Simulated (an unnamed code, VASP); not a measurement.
# HgSe2: VASP beside the unnamed code

Contents of POSCAR:

```
HgSe2
1.0
    0.9497330000     -3.5223210000      0.0000000000
    0.9497330000     -1.6331180000     -3.1208420000
    7.0065500000      0.0000000000      0.0000000000
Se Hg
2 1
Direct
    0.7500000000      0.7500000000      0.7500000000
    0.2500000000      0.2500000000      0.2500000000
    0.0000000000      0.0000000000      0.0000000000
```

File INCAR.step1:

```
SYSTEM = HgSe2
PREC = Accurate
ENCUT = 520
EDIFF = 1E-5
ISMEAR = -1
SIGMA = 0.0168
LREAL = .False.
LASPH = .True.
NELM = 150
ALGO = Normal
ISIF = 2
LWAVE = .True.
LCHARG = .False.
MAGMOM = 0 0 0 0 0 0 0 0 0
LORBIT = 11
LSORBIT = .True.
GGA_COMPAT = .False.
LORBMOM = .True.
GGA = PE
NBANDS = 37
KPAR = 4
```

INCAR.step2

```
SYSTEM = HgSe2
PREC = Accurate
ENCUT = 520
EDIFF = 1E-7
ISMEAR = -1
SIGMA = 0.0168
LREAL = .False.
LASPH = .True.
NELM = 150
ALGO = Normal
ISIF = 2
LWAVE = .False.
LCHARG = .False.
MAGMOM = 0 0 0 0 0 0 0 0 0
LORBIT = 11
LSORBIT = .True.
GGA_COMPAT = .False.
LORBMOM = .True.
GGA = PE
LHFCALC = .True.
HFSCREEN = 0.2079
PRECFOCK = Normal
ISTART = 1
NBANDS = 37
KPAR = 4
```

Contents of KPOINTS:

```
regular mesh
0
Gamma
  4 4 4
  0 0 0
```

Input for the unnamed code:

```yaml
crystal:
  lattice:
    - [0.949733, -3.522321, 0.0]
    - [0.949733, -1.633118, -3.120842]
    - [7.00655, 0.0, 0.0]
  atoms:
    - { symbol: Se, position: [0.75, 0.75, 0.75] }
    - { symbol: Se, position: [0.25, 0.25, 0.25] }
    - { symbol: Hg, position: [0.0, 0.0, 0.0] }
kpoints:
  mp_grid: { grid: [4, 4, 4], shift: [0, 0, 0] }
magnetization:
  noncollinear: true
  spin_orbit: true
scf:
  occupations: { method: fermi_dirac, width: 0.0168 }
hamiltonian:
  pseudopotentials: { kind: paw_fr }
  xc: hse06
basis:
  ecutwfc: 420
  fft_grid_basis: typed
output:
  forces: true
  stress: true
  eigenvalues: true
  bader: true
  populations: true
  elf: true
  write_potential: true
  volumetric_format: npy
  dos:
    e_range: [-12, 8]
    de: 0.05
    projected: { site_lists: { Hg: [Hg], Se: [Se] } }
    method: { smearing: { sigma: 0.1, scheme: gaussian } }
  write_density: true
```

Alike in both runs: task single point; functional HSE06; k mesh 4 × 4 × 4; occupations fermi-dirac, width 0.0168 eV; non-collinear spin, spin-orbit coupling.

|  | VASP | unnamed code |
| --- | --- | --- |
| version | VASP 6.6.1 | unnamed code |
| potentials or method | VASP PAW PBE potentials, release 64 (Se, Hg) | PAW plane waves |
| plane-wave cutoff (eV) | 520 | 420 |
| valence electrons in the cell | 24 | 52 |

|  | VASP | unnamed code | unnamed code less VASP |
| --- | --- | --- | --- |
| pressure (GPa) | 2.0 | 1.5 | -0.53 |
| traceless stress, the component that is largest in VASP (GPa) | -0.79 | -0.82 | -0.030 |
| rms of the force components (eV/Å) | 0.105 | 0.063 | -0.0422 |

Atom by atom the forces differ by 0.042 eV/Å (rms over components). The functional is the same, so the differences come from potentials, cutoffs and numerics. VASP's potentials hold 24 valence electrons a cell and the unnamed code's 52, so a difference there can come from the potentials and not from the codes. The unnamed code's warnings: filled band counts differ across k points, stress exchange threshold loose, stress scf threshold loose, structure snapped to symmetry.

The k mesh is coarse, so the values compare programs but aren't converged.

Cost of the runs:

|  | VASP | unnamed code |
| --- | --- | --- |
| wall time | not given | 255 s |
| run on | 4 cores (one MPI rank each) | 2 threads |
| processor | Intel Xeon 6975P-C (Granite Rapids) | Arm Neoverse V1 |
| launch command | `mpirun -np 4 vasp_ncl > vasp.out` | `dft run input.yaml --threads 2 --pin off --max-ram 5120MiB --backend cpu --events-out ev --progress --plain --runs-dir out` |

Each time is that of a single run on a host shared with other jobs, which can slow it. A run may also have computed things that aren't shown. The unnamed code was a development build. These times show the scale of the cost.
